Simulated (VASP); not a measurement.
# Ni (P6_3/mmc) in VASP: further runs, part 2 of 2

VASP 6.6.1. Earlier steps stand in the parts before.

## Step 3: Single point, BLYP (11.43 Å³/atom)

This run uses another cell than the first one, of 11.43 Å³/atom.

Contents of INCAR:

```
SYSTEM = Ni
PREC = Accurate
ENCUT = 520
EDIFF = 1E-6
ISMEAR = -1
SIGMA = 0.1
LREAL = .False.
LASPH = .True.
NELM = 100
ALGO = Normal
ISIF = 2
LWAVE = .False.
LCHARG = .False.
GGA = B5
ALDAX = 1.0
AGGAX = 1.0
AGGAC = 1.0
ALDAC = 0.0
NBANDS = 28
```

Contents of KPOINTS:

```
regular mesh
0
Gamma
  16 16 5
  0 0 0
```

Contents of POSCAR:

```
Ni
1.0
    2.5250704391      0.0000000000      0.0000000000
   -1.2625352196      2.1867751466      0.0000000000
    0.0000000000      0.0000000000      8.2800602659
Ni
4
Direct
    0.0000000000      1.0000000000      0.0000000000
    0.0000000000      1.0000000000      0.5000000000
    0.3333333333      0.6666666667      0.2500000000
    0.6666666667      0.3333333333      0.7500000000
```

Potentials or basis: VASP PAW PBE potentials, release 64 (Ni).

Run with:

```sh
> cat potpaw_PBE.64/Ni/POTCAR > POTCAR
> mpirun -np 1 vasp_std > vasp.out
```

OUTCAR:

```text
SYSTEM = Ni
   PREC = Accurate
   ENCUT = 520
   EDIFF = 1E-6
   ISMEAR = -1
   LREAL = .False.
   LASPH = .True.
   NELM = 100
   ISIF = 2
   GGA = B5

 ion  position               nearest neighbor table
   1  0.000  0.000  0.000-   3 2.53   4 2.53   4 2.53   3 2.53   4 2.53   3 2.53
   2  0.000  0.000  0.500-   3 2.53   4 2.53   4 2.53   3 2.53   4 2.53   3 2.53
   3  0.333  0.667  0.250-   1 2.53   2 2.53   1 2.53   2 2.53   1 2.53   2 2.53
   4  0.667  0.333  0.750-   1 2.53   2 2.53   1 2.53   2 2.53   1 2.53   2 2.53

  LATTYP: Found a hexagonal cell.
 ALAT       =     2.5250704391
 C/A-ratio  =     3.2791403114
[... 944 lines left out ...]
  --------------------------------------------------------------------------------------
  -------------------------------------------------------------------------------------
  Total        0.0851545      0.0851545      0.0611233     -0.0000000      0.0000000      0.0000000
  in kB        2.9840557      2.9840557      2.1419356     -0.0000000      0.0000000      0.0000000
  external PRESSURE =       2.7033490 kB  Pullay stress =       0.0000000 kB

 VOLUME and BASIS-vectors are now :
 -----------------------------------------------------------------------------
  energy-cutoff  :      520.00
  volume of cell :       45.72
      direct lattice vectors                 reciprocal lattice vectors
     2.525070439  0.000000000  0.000000000     0.396028556  0.228647193  0.000000000
    -1.262535220  2.186775147  0.000000000     0.000000000  0.457294387  0.000000000
     0.000000000  0.000000000  8.280060266     0.000000000  0.000000000  0.120772068

 POSITION                                       TOTAL-FORCE (eV/Angst)
 -----------------------------------------------------------------------------------
      0.00000      0.00000      0.00000        -0.000000     -0.000000     -0.000000
      0.00000      0.00000      4.14003        -0.000000     -0.000000     -0.000000
     -0.00000      1.45785      2.07002        -0.000000      0.000000     -0.000000
      1.26254      0.72893      6.21005         0.000000     -0.000000      0.000000
 -----------------------------------------------------------------------------------
    total drift:                                0.000000     -0.000000      0.000000

  FREE ENERGIE OF THE ION-ELECTRON SYSTEM (eV)
  ---------------------------------------------------
  free  energy   TOTEN  =       -18.3842092709 eV

  energy  without entropy=      -18.0132256210  energy(sigma->0) =      -18.19871745
```

stdout:

```text
POSCAR found type information on POSCAR Ni
 POSCAR found :  1 types and       4 ions
 scaLAPACK will be used
 -----------------------------------------------------------------------------
|                                                                             |
|                                                                             |
|     You enforced a specific xc type in the INCAR file but a different       |
|     I HOPE YOU KNOW WHAT YOU ARE DOING!                                     |
|                                                                             |
 -----------------------------------------------------------------------------

 LDA part: xc-table for (Slater(with rela. corr.)+VWN5), standard interpolation
 POSCAR, INCAR and KPOINTS ok, starting setup
 FFT: planning ... GRIDC
 FFT: planning ... GRID_SOFT
 FFT: planning ... GRID
 WAVECAR not read
 entering main loop
```

It took 72 s on 1 thread of Intel Xeon 6975P-C (Granite Rapids), shared host; peak memory 0.22 GiB.

Results:

* Free energy: -18.3842 eV
* Pressure: 0.3 GPa
* Band gap on the k mesh: zero (bands 20 and 21 overlap by 0.54 eV)

Caveat: the PAW data sets were made with another functional, which shifts forces and pressure a little; the run has no spin polarisation.

## Step 4: Single point, BLYP (11.89 Å³/atom)

This run uses another cell than the first one, of 11.89 Å³/atom.

Contents of INCAR:

```
PREC = Accurate ; ENCUT = 520
EDIFF = 1E-7 ; ISMEAR = -1
SIGMA = 0.1 ; LREAL = F
LASPH = T ; NELM = 80
ALGO = Normal ; ISIF = 2
LWAVE = F ; LCHARG = T
GGA = B5 ; ALDAX = 1.0
AGGAX = 1.0 ; AGGAC = 1.0
ALDAC = 0.0 ; LELF = T
LVHAR = T ; NBANDS = 28
```

Contents of KPOINTS:

```
Automatic mesh
0
Gamma
  16 16 5
```

Contents of POSCAR:

```
Ni
1.0
    2.5582988607      0.0000000000      0.0000000000
   -1.2791494304      2.2155518038      0.0000000000
    0.0000000000      0.0000000000      8.3890209226
Ni
4
Direct
    0.0000000000      1.0000000000      0.0000000000
    0.0000000000      1.0000000000      0.5000000000
    0.3333333333      0.6666666667      0.2500000000
    0.6666666667      0.3333333333      0.7500000000
```

Run with:

```sh
> cat potpaw_PBE.64/Ni/POTCAR > POTCAR
> mpirun -np 1 vasp_std > vasp.out
```

Run time: 83 s. Hardware: 1 thread of Intel Xeon 6975P-C (Granite Rapids), shared host; peak memory 0.21 GiB.

Results (log left out):

* Free energy: -18.3515 eV
* Pressure: -5.8 GPa
* Band gap on the k mesh: zero (bands 20 and 21 overlap by 0.51 eV)

Stress tensor (GPa, compression positive):
```
-5.76  0.00  0.00
 0.00 -5.76  0.00
 0.00  0.00 -5.83
```

Levels at points of the mesh, in eV from the Fermi level:
```tsv
k point	band 16	band 17	band 18	band 19	band 20	band 21	band 22	band 23	band 24	band 25
(0.00, 0.00, 0.00)	-0.88	-0.88	-0.62	-0.62	-0.42	-0.42	-0.10	-0.10	0.20	5.41
(0.50, 0.00, 0.00)	-0.02	0.00	0.06	0.06	0.08	0.71	1.68	2.51	3.02	6.25
```

Caveat: the cell stands under tension; the PAW data sets were made with another functional, which shifts forces and pressure a little; the run has no spin polarisation.

## Step 5: Overview

| cell | gap on the mesh (eV) | pressure (GPa) |
| --- | --- | --- |
| a = 2.491, b = 2.491, c = 8.168 Å, angles 90.0, 90.0, 120.0°, 4 atoms | none | 7.9 |
| a = 2.525, b = 2.525, c = 8.280 Å, angles 90.0, 90.0, 120.0°, 4 atoms | none | 0.3 |
| a = 2.558, b = 2.558, c = 8.389 Å, angles 90.0, 90.0, 120.0°, 4 atoms | none | -5.8 |

Alike in all rows: task single point; level BLYP; potentials or basis VASP PAW PBE potentials, release 64 (Ni); no spin polarisation; k mesh 16 × 16 × 5; cutoff (eV) 520; smearing fermi-dirac 0.1 eV.

Caveats: the PAW data sets were made with another functional, which shifts forces and pressure a little; the run has no spin polarisation; the cell stands under pressure (at least some runs); the cell stands under tension (at least some runs).

Absolute energies hang on the potentials; compare differences alone.
